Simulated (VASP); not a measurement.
## Si7Ge: single point with r2SCAN

The system is Si7Ge.

```
Si Ge
1.0
     5.57566    0.00000    0.00000
     0.00000    5.57566    0.00000
     0.00000    0.00000    5.57566
Si Ge
7 1
Direct
  0.25249 0.25249 0.25249
  0.00000 0.50000 0.50000
  0.50000 0.50000 0.00000
  0.50000 0.00000 0.50000
  0.74751 0.25249 0.74751
  0.74751 0.74751 0.25249
  0.25249 0.74751 0.74751
  0.00000 0.00000 0.00000
```

```yaml
Program: VASP 6.6.1
Task: single point
Functional: r2SCAN
Potentials_or_basis: VASP PAW PBE potentials, release 64 (Si, Ge_d)
Cutoff: 520 eV
k_mesh: 4 × 4 × 4
Occupations: gaussian, width 0.01 eV
Spin: no spin polarisation
```

```yaml
Pressure: -5.0 GPa
Largest_force: 0.013 eV/Å
Band_gap_on_the_k_mesh: 0.70 eV
```

Forces in eV/Å, atoms in the order of the input:
```
Si   0.007  0.007  0.007
Si   0.000  0.000  0.000
Si   0.000  0.000  0.000
Si   0.000  0.000  0.000
Si  -0.007  0.007 -0.007
Si  -0.007 -0.007  0.007
Si   0.007 -0.007 -0.007
Ge   0.000  0.000  0.000
```

Levels at points of the mesh, in eV from the valence-band top:
| k point | band 19 | band 20 | band 21 | band 22 | band 23 | band 24 |
| --- | --- | --- | --- | --- | --- | --- |
| (0.00, 0.00, 0.00) | 0.00 | 0.00 | 0.00 | 0.70 | 1.08 | 1.08 |
| (0.50, 0.00, 0.00) | -1.95 | -1.82 | -1.82 | 1.28 | 1.45 | 3.39 |
| (0.50, 0.50, 0.00) | -1.36 | -1.28 | -1.28 | 2.55 | 2.55 | 2.59 |
| (0.50, 0.50, 0.50) | -1.11 | -1.11 | -1.11 | 1.12 | 1.58 | 1.58 |

It took 110 s on 1 thread of AMD EPYC 9R45 96-Core Processor (Zen 5), with other jobs on the host, peak memory 0.27 GiB.

Caveat: the cell stands under tension; the PAW data sets were made with another functional, which shifts forces and pressure a little. A k mesh can miss the band edges.
